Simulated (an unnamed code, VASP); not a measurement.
**Hf in VASP and in the unnamed code**

INCAR

```
SYSTEM = Hf
ALGO     = Normal         ! electronic algorithm
EDIFF    = 1E-6           ! SCF threshold, eV
ENCUT    = 520            ! plane-wave cutoff, eV
GGA      = CA             ! functional
ISIF     = 2              ! what is computed and relaxed
ISMEAR   = 1              ! smearing method
LASPH    = .True.         ! aspherical terms in the spheres
LCHARG   = .True.         ! write CHGCAR
LELF     = .True.         ! ELF
LREAL    = .False.        ! projectors in reciprocal space
LVHAR    = .True.       
LWAVE    = .False.        ! write WAVECAR
NBANDS   = 17             ! bands
NELM     = 100            ! most SCF steps
PREC     = Accurate       ! precision mode
SIGMA    = 0.01           ! smearing width, eV
```

File KPOINTS:

```
k-points
0
Gamma
  12 12 7
  0 0 0
```

POSCAR

```
Hf
1.0
    3.1183974891      0.0000000000      0.0000000000
   -1.5591987445      2.7006114446      0.0000000000
    0.0000000000      0.0000000000      4.9475473504
Hf
2
Direct
    0.3333333333      0.6666666667      0.2500000000
    0.6666666667      0.3333333333      0.7500000000
```

Input for the unnamed code:

```yaml
crystal:
  lattice:
    - [3.1183974891, 0.0, 0.0]
    - [-1.5591987445, 2.7006114446, 0.0]
    - [0.0, 0.0, 4.9475473504]
  atoms:
    - { symbol: Hf, position: [0.3333333333, 0.6666666667, 0.25] }
    - { symbol: Hf, position: [0.6666666667, 0.3333333333, 0.75] }
hamiltonian:
  xc: lda
  pseudopotentials:
    kind: paw
    paw:
      Hf: "pseudopotentials/Hf.paw"
basis:
  ecutwfc: 420
  fft_grid_basis: typed
kpoints:
  mp_grid: { grid: [12, 12, 7], shift: [0, 0, 0] }
magnetization:
  spin_polarized: false
scf:
  occupations: { method: cold, width: 0.01 }
  lower_state_search: "off"
output:
  stress: true
  write_density: true
  write_potential: true
  elf: true
  volumetric_format: npy
```

Alike in both runs: task single point; functional LDA; k mesh 12 × 12 × 7; no spin polarisation.

```csv
,VASP,unnamed code
version,VASP 6.6.1,unnamed code
potentials or method,"VASP PAW LDA potentials, release 64 (Hf_pv), cutoff 520 eV","plane waves (420 eV) with PAW, scalar-relativistic"
occupations,"methfessel-paxton of order 1, width 0.01 eV","cold, width 0.01 eV"
valence electrons in the cell,20,52
```

|  | VASP | unnamed code | unnamed code less VASP |
| --- | --- | --- | --- |
| pressure (GPa) | 0.2 | 0.2 | -0.03 |
| traceless stress, the component that is largest in VASP (GPa) | -0.10 | -0.12 | -0.017 |

LDA's correlation is that of Perdew and Zunger in VASP and of Perdew and Wang (1992) in the unnamed code. VASP's potentials hold 20 valence electrons a cell and the unnamed code's 52, so a difference there can come from the potentials and not from the codes.

Neither program's run includes spin-orbit coupling.

Cost of the runs:

|  | VASP | unnamed code |
| --- | --- | --- |
| wall time | not given | 2.5 s |
| run on | 1 core | 2 threads |
| processor | Intel Xeon 6975P-C (Granite Rapids) | Arm Neoverse V2 |
| launch command | `mpirun -np 1 vasp_std > vasp.out` | `dft run input.yaml --threads 2 --pin off --max-ram 5120MiB --backend cpu --events-out ev --progress --plain --runs-dir out` |

Each time is that of a single run on a shared host, so it is rough. A run may also have computed things that aren't shown. The unnamed code was a development build. These times show the scale of the cost.
